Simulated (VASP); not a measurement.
# NiO2 (R-3m) in VASP: single point with r2SCAN

Aim: the single point of NiO2 with r2SCAN.

Program: VASP 6.6.1. These are calculated values, not measurements. Logs are shortened: lines on timing, memory, paths and dates and some standing lists are left out, and cuts for length are marked.

**1. The cell of the first run**

It takes space group R-3m (No. 166, trigonal). Conventional cell: a = 2.821 Å, b = 2.821 Å, c = 15.960 Å, α = 90.00°, β = 90.00°, γ = 120.00°. Within 2.5 Å of Ni (site symmetry -3m) lie 6 O at 1.88 Å. Within 2.5 Å of O (site symmetry 3m) lie 3 Ni at 1.88 Å and 3 O at 2.49 Å.

**2. Single point, r2SCAN**

POSCAR

```
NiO2
1.0
    1.4106719793      0.8144518470      5.3198488177
   -1.4106719793      0.8144518470      5.3198488177
    0.0000000000     -1.6289036939      5.3198488177
Ni O
1 2
Direct
    0.0000000000      0.0000000000      0.0000000000
    0.7256797875      0.7256797875      0.7256797875
    0.2743202125      0.2743202125      0.2743202125
```

INCAR.step1

```
SYSTEM = NiO2
PREC     = Accurate       ! precision mode
ENCUT    = 770            ! plane-wave cutoff, eV
ISMEAR   = 0              ! smearing method
SIGMA    = 0.02           ! smearing width, eV
LREAL    = .FALSE.        ! projectors in reciprocal space
LASPH    = .TRUE.         ! aspherical terms in the spheres
NELM     = 120            ! most SCF steps
NBANDS   = 22             ! bands
GGA      = PE             ! functional
ALGO     = Normal         ! electronic algorithm
EDIFF    = 1E-5           ! SCF threshold, eV
LWAVE    = .TRUE.         ! write WAVECAR
LCHARG   = .FALSE.        ! write CHGCAR
GGA_COMPAT= .FALSE.
```

INCAR.step2

```
SYSTEM = NiO2
PREC     = Accurate       ! precision mode
ENCUT    = 770            ! plane-wave cutoff, eV
EDIFF    = 1E-6           ! SCF threshold, eV
ISMEAR   = 0              ! smearing method
SIGMA    = 0.02           ! smearing width, eV
LREAL    = .FALSE.        ! projectors in reciprocal space
LASPH    = .TRUE.         ! aspherical terms in the spheres
NELM     = 120            ! most SCF steps
ALGO     = Normal         ! electronic algorithm
ISIF     = 2              ! what is computed and relaxed
LWAVE    = .FALSE.        ! write WAVECAR
LCHARG   = .TRUE.         ! write CHGCAR
METAGGA  = R2SCAN         ! meta-GGA
LMIXTAU  = .TRUE.       
LELF     = .TRUE.         ! ELF
LVHAR    = .TRUE.       
NBANDS   = 22             ! bands
ISTART   = 1            
GGA_COMPAT= .FALSE.
```

KPOINTS

```
regular mesh
0
G
  12 12 12
  0 0 0
```

Potentials or basis: VASP PAW PBE potentials, release 64 (Ni_sv_GW, O).

On the command line:

```
> cat potpaw_PBE.64/Ni_sv_GW/POTCAR potpaw_PBE.64/O/POTCAR > POTCAR
> cp INCAR.step1 INCAR
> mpirun -np 1 vasp_std > vasp.out
> cp INCAR.step2 INCAR
> mpirun -np 1 vasp_std > vasp.out
```

OUTCAR:

```text
SYSTEM = NiO2
   PREC = Accurate
   ENCUT = 770
   EDIFF = 1E-6
   ISMEAR = 0
   LREAL = .FALSE.
   LASPH = .TRUE.
   NELM = 120
   ISIF = 2
   METAGGA = R2SCAN
   ISTART = 1

 ion  position               nearest neighbor table
   1  0.000  0.000  0.000-   2 1.88   3 1.88   2 1.88   2 1.88   3 1.88   3 1.88
   2  0.726  0.726  0.726-   1 1.88   1 1.88   1 1.88
   3  0.274  0.274  0.274-   1 1.88   1 1.88   1 1.88

  LATTYP: Found a trigonal (rhomboedric) cell.
 ALAT       =     5.5636425737
 COS(alpha) =     0.8714228983

  Lattice vectors:

 A1 = (   1.4106719793,   0.8144518470,   5.3198488177)
 A2 = (  -1.4106719793,   0.8144518470,   5.3198488177)
 A3 = (   0.0000000000,  -1.6289036939,   5.3198488177)

Analysis of symmetry for initial positions (statically):
=====================================================================
 Subroutine PRICEL returns:
 Original cell was already a primitive cell.

 Routine SETGRP: Setting up the symmetry group for a
 trigonal (rhombohedral) supercell.

 Subroutine GETGRP returns: Found 12 space group operations
 (whereof 12 operations were pure point group operations)
 out of a pool of 12 trial point group operations.

The static configuration has the point symmetry D_3d.

Analysis of symmetry for dynamics (positions and initial velocities):
=====================================================================
 Subroutine PRICEL returns:
 Original cell was already a primitive cell.

 Routine SETGRP: Setting up the symmetry group for a
 trigonal (rhombohedral) supercell.

 Subroutine GETGRP returns: Found 12 space group operations
 (whereof 12 operations were pure point group operations)
 out of a pool of 12 trial point group operations.

The dynamic configuration has the point symmetry D_3d.

 Subroutine INISYM returns: Found 12 space group operations
 (whereof 12 operations are pure point group operations),
 and found     1 'primitive' translations

----------------------------------------------------------------------------------------

                                     Primitive cell

  volume of cell :      36.6726

  direct lattice vectors                    reciprocal lattice vectors
     1.410671979  0.814451847  5.319848818     0.354441009  0.204636612  0.062658422
    -1.410671979  0.814451847  5.319848818    -0.354441009  0.204636612  0.062658422
     0.000000000 -1.628903694  5.319848818     0.000000000 -0.409273224  0.062658422

  length of vectors
     5.563642574  5.563642574  5.563642574     0.414041846  0.414041846  0.414041846

  position of ions in fractional coordinates (direct lattice)
     0.000000000  0.000000000  0.000000000
     0.725679787  0.725679787  0.725679787
     0.274320213  0.274320213  0.274320213

  ion indices of the primitive-cell ions
   primitive index   ion index
                 1           1
                 2           2
                 3           3

----------------------------------------------------------------------------------------

 KPOINTS: regular mesh

Automatic generation of k-mesh.
 Grid dimensions read from file:
 generate k-points for:   12   12   12

 Generating k-lattice:

  Cartesian coordinates                     Fractional coordinates (reciprocal lattice)
     0.029536751  0.017053051  0.005221535     0.083333333 -0.000000000  0.000000000
    -0.029536751  0.017053051  0.005221535    -0.000000000  0.083333333  0.000000000
     0.000000000 -0.034106102  0.005221535     0.000000000  0.000000000  0.083333333

  Length of vectors
     0.034503487  0.034503487  0.034503487

  Shift w.r.t. Gamma in fractional coordinates (k-lattice)
     0.000000000  0.000000000  0.000000000

 Subroutine IBZKPT returns following result:
 ===========================================

 Found    189 irreducible k-points:

 Following reciprocal coordinates:
            Coordinates               Weight
  0.000000  0.000000  0.000000      1.000000
  0.083333  0.000000 -0.000000      6.000000
  0.166667  0.000000 -0.000000      6.000000
  0.250000  0.000000  0.000000      6.000000
  0.333333  0.000000 -0.000000      6.000000
  0.416667  0.000000 -0.000000      6.000000
[... 16 lines left out ...]
  0.500000  0.166667  0.000000     12.000000
 -0.416667  0.166667  0.000000     12.000000
 [... further k-points ...]
   k-points           NKPTS =    189   k-points in BZ     NKDIM =    189   number of bands    NBANDS=     22
   number of dos      NEDOS =    301   number of ions     NIONS =      3
   total plane-waves  NPLWV = 125000
   dimension x,y,z NGX =    50 NGY =   50 NGZ =   50
   dimension x,y,z NGXF=   100 NGYF=  100 NGZF=  100
   ions per type =               1   2
   NGX,Y,Z   is equivalent  to a cutoff of  14.94, 14.94, 14.94 a.u.
   NGXF,Y,Z  is equivalent  to a cutoff of  29.88, 29.88, 29.88 a.u.
 SYSTEM =  NiO2
   PREC   = accura    normal or accurate (medium, high low for compatibility)
   ISTART =      1    job   : 0-new  1-cont  2-samecut
   ICHARG =      0    charge: 1-file 2-atom 10-const
   ISPIN  =      1    spin polarized calculation?
   LNONCOLLINEAR =      F non collinear calculations
   LSORBIT =      F    spin-orbit coupling
   LASPH  =      T    aspherical Exc in radial PAW
   ENCUT  =  770.0 eV  56.59 Ry    7.52 a.u.  12.59 12.59 12.59*2*pi/ulx,y,z
   NELM   =    120;   NELMIN=  2; NELMDL=  0     # of ELM steps
   EDIFF  = 0.1E-05   stopping-criterion for ELM
   LREAL  =      F    real-space projection
   EDIFFG = 0.1E-04   stopping-criterion for IOM
   NSW    =      0    number of steps for IOM
   IBRION =     -1    ionic relax: 0-MD 1-quasi-New 2-CG
   NFREE  =      0    steps in history (QN), initial steepest desc. (CG)
   ISIF   =      2    stress and relaxation
   ISYM   =      2    0-nonsym 1-usesym 2-fastsym
   POTIM  = 0.5000    time-step for ionic-motion
   TEBEG  =    0.0;   TEEND  =   0.0 temperature during run
   PSTRESS=    0.0 pullay stress
   NELECT =      30.0000    total number of electrons
   NUPDOWN=      -1.0000    fix difference up-down
   EMIN   =  10.00;   EMAX   =-10.00  energy-range for DOS
   EFERMI =   0.00;   METHOD = LEGACY
   ISMEAR =     0;   SIGMA  =   0.02  broadening in eV -4-tet -1-fermi 0-gaus
   EFERMI_NEDOS =   21; number of points for ismear=-14 and -15
   IALGO  =     38    algorithm
   IMIX   =      4    mixing-type and parameters
     AMIX     =   0.40;   BMIX     =  1.00
     AMIX_MAG =   1.60;   BMIX_MAG =  1.00
  volume/ion in A,a.u.               =      12.22        82.49
  Fermi-wavevector in a.u.,A,eV,Ry     =   1.531092  2.893344 31.895353  2.344242
  Thomas-Fermi vector in A             =   2.638484
   LORBIT       =      0    0 simple, 1 ext, 2 COOP (PROOUT), +10 PAW based schemes
   METAGGA = R2SCAN    functional components
   LHFCALC =     F    Hartree Fock is set to
   AEXX    =    0.0000 exact exchange contribution
   IVDW    =     0    specifies the selected vdW correction
   LEPSILON=     F    determine dielectric tensor
   LRPA    =     F    only Hartree local field effects (RPA)
 non-spin polarized calculation
 Gauss-broadening in eV      SIGMA  =   0.02
  energy-cutoff  :      770.00
  volume of cell :       36.67
 maximum number of plane-waves:      1806
   NGX = 25   NGY = 25   NGZ = 25

 number of electron      30.0000008 magnetization

 Free energy of the ion-electron system (eV)
  ---------------------------------------------------
  ext. energy  EPLUGINS =         0.00000000
  ---------------------------------------------------
  free energy    TOTEN  =       -27.53025775 eV

  energy without entropy =      -27.53025775  energy(sigma->0) =      -27.53025775

 E-fermi :   0.2306     XC(G=0): -10.4589

 val. band max:       -0.0414839044   @ k =  -0.4167   0.5000   0.4167
 cond. band min:       1.5388673460   @ k =   0.5000   0.2500   0.2500
 fundamental gap:      1.5803512504
 Fermi energy:         0.2306234349

 k-point     1 :       0.0000    0.0000    0.0000
  band No.  band energies     occupation
      1    -107.6994      2.00000
      2     -66.6544      2.00000
      3     -66.6544      2.00000
      4     -66.3941      2.00000
      5     -20.1545      2.00000
      6     -17.8859      2.00000
[... 14 lines left out ...]
     21      20.7951      0.00000
     22      20.7986      0.00000

 k-point     2 :       0.0833    0.0000   -0.0000
  band No.  band energies     occupation
      1    -107.6992      2.00000
      2     -66.6574      2.00000
      3     -66.6551      2.00000
      4     -66.3937      2.00000
      5     -20.0675      2.00000
      6     -17.8908      2.00000
[... 14 lines left out ...]
     21      20.0316      0.00000
     22      20.9405      0.00000

 k-point     3 :       0.1667    0.0000   -0.0000
  band No.  band energies     occupation
      1    -107.6985      2.00000
      2     -66.6656      2.00000
      3     -66.6571      2.00000
      4     -66.3925      2.00000
      5     -19.8199      2.00000
      6     -17.9076      2.00000
[... 14 lines left out ...]
     21      18.6029      0.00000
     22      20.2032      0.00000

 k-point     4 :       0.2500    0.0000    0.0000
  band No.  band energies     occupation
      1    -107.6975      2.00000
      2     -66.6769      2.00000
      3     -66.6598      2.00000
      4     -66.3909      2.00000
      5     -19.4523      2.00000
      6     -17.9429      2.00000
[... 14 lines left out ...]
     21      17.4105      0.00000
     22      19.1827      0.00000

 k-point     5 :       0.3333    0.0000   -0.0000
  band No.  band energies     occupation
      1    -107.6966      2.00000
      2     -66.6881      2.00000
      3     -66.6625      2.00000
      4     -66.3892      2.00000
      5     -19.0309      2.00000
      6     -18.0078      2.00000
[... 417 lines left out ...]
 k-point    22 :       0.4167    0.1667   -0.0000
  band No.  band energies     occupation
      1    -107.6962      2.00000
      2     -66.6880      2.00000
      3     -66.6676      2.00000
      4     -66.3886      2.00000
      5     -18.8796      2.00000
      6     -18.0209      2.00000
[... 14 lines left out ...]
     21      16.7973      0.00000
     22      17.9140      0.00000

 k-point    23 :       0.5000    0.1667    0.0000
  band No.  band energies     occupation
      1    -107.6955      2.00000
      2     -66.6935      2.00000
      3     -66.6710      2.00000
      4     -66.3876      2.00000
      5     -18.5395      2.00000
      6     -18.1109      2.00000
[... 14 lines left out ...]
     21      16.5983      0.00000
     22      17.7462      0.00000

 k-point    24 :      -0.4167    0.1667    0.0000
  band No.  band energies     occupation
      1    -107.6953      2.00000
      2     -66.6955      2.00000
      3     -66.6722      2.00000
      4     -66.3872      2.00000
      5     -18.3364      2.00000
      6     -18.2186      2.00000
[... 14 lines left out ...]
     21      16.2766      0.00000
     22      17.8352      0.00000

 [... further k-points ...]
[... 5 lines left out ...]
  --------------------------------------------------------------------------------------
  -------------------------------------------------------------------------------------
  Total       -1.7445329     -1.7445329     -0.8926191      0.0000000     -0.0000000      0.0000000
  in kB      -76.2162802    -76.2162802    -38.9973218      0.0000000     -0.0000000      0.0000000
  external PRESSURE =     -63.8099607 kB  Pullay stress =       0.0000000 kB

 VOLUME and BASIS-vectors are now :
 -----------------------------------------------------------------------------
  energy-cutoff  :      770.00
  volume of cell :       36.67
      direct lattice vectors                 reciprocal lattice vectors
     1.410671979  0.814451847  5.319848818     0.354441009  0.204636612  0.062658422
    -1.410671979  0.814451847  5.319848818    -0.354441009  0.204636612  0.062658422
     0.000000000 -1.628903694  5.319848818     0.000000000 -0.409273224  0.062658422

 POSITION                                       TOTAL-FORCE (eV/Angst)
 -----------------------------------------------------------------------------------
      0.00000      0.00000      0.00000         0.000000     -0.000000      0.000000
      0.00000      0.00000     11.58152        -0.000000     -0.000000     -0.350433
      0.00000      0.00000      4.37803        -0.000000      0.000000      0.350433
 -----------------------------------------------------------------------------------
    total drift:                               -0.000000     -0.000000     -0.000000

  FREE ENERGIE OF THE ION-ELECTRON SYSTEM (eV)
  ---------------------------------------------------
  free  energy   TOTEN  =       -27.5302577538 eV

  energy  without entropy=      -27.5302577538  energy(sigma->0) =      -27.53025775
```

Run time: 31 min. Hardware: 1 thread of Intel Xeon 6975P-C (Granite Rapids), shared host; peak memory 0.61 GiB.

Results:

```
Free energy            : -27.5303 eV
Pressure               : -6.4 GPa
Largest force          : 0.350 eV/Å
Band gap on the k mesh : 1.58 eV (least direct gap 1.79 eV)
```

Forces in eV/Å, atoms in the order of the input:
```
Ni   0.000  0.000  0.000
O    0.000  0.000 -0.350
O    0.000  0.000  0.350
```

Levels at points of the mesh, in eV from the valence-band top:
| k point | band 13 | band 14 | band 15 | band 16 | band 17 | band 18 |
| --- | --- | --- | --- | --- | --- | --- |
| (0.00, 0.00, 0.00) | -0.74 | -0.74 | -0.25 | 2.77 | 2.77 | 8.20 |
| (0.50, 0.00, 0.00) | -1.60 | -1.49 | -0.98 | 2.02 | 2.67 | 13.81 |
| (0.50, 0.50, 0.00) | -1.61 | -1.43 | -1.01 | 2.11 | 2.68 | 12.88 |
| (0.50, 0.50, 0.50) | -0.75 | -0.75 | -0.11 | 2.78 | 2.78 | 9.93 |

Caveat: the cell stands under tension; the PAW data sets were made with another functional, which shifts forces and pressure a little; the run has no spin polarisation. Spin polarisation is off, so any magnetic state and its effect on volume and gap are missing.
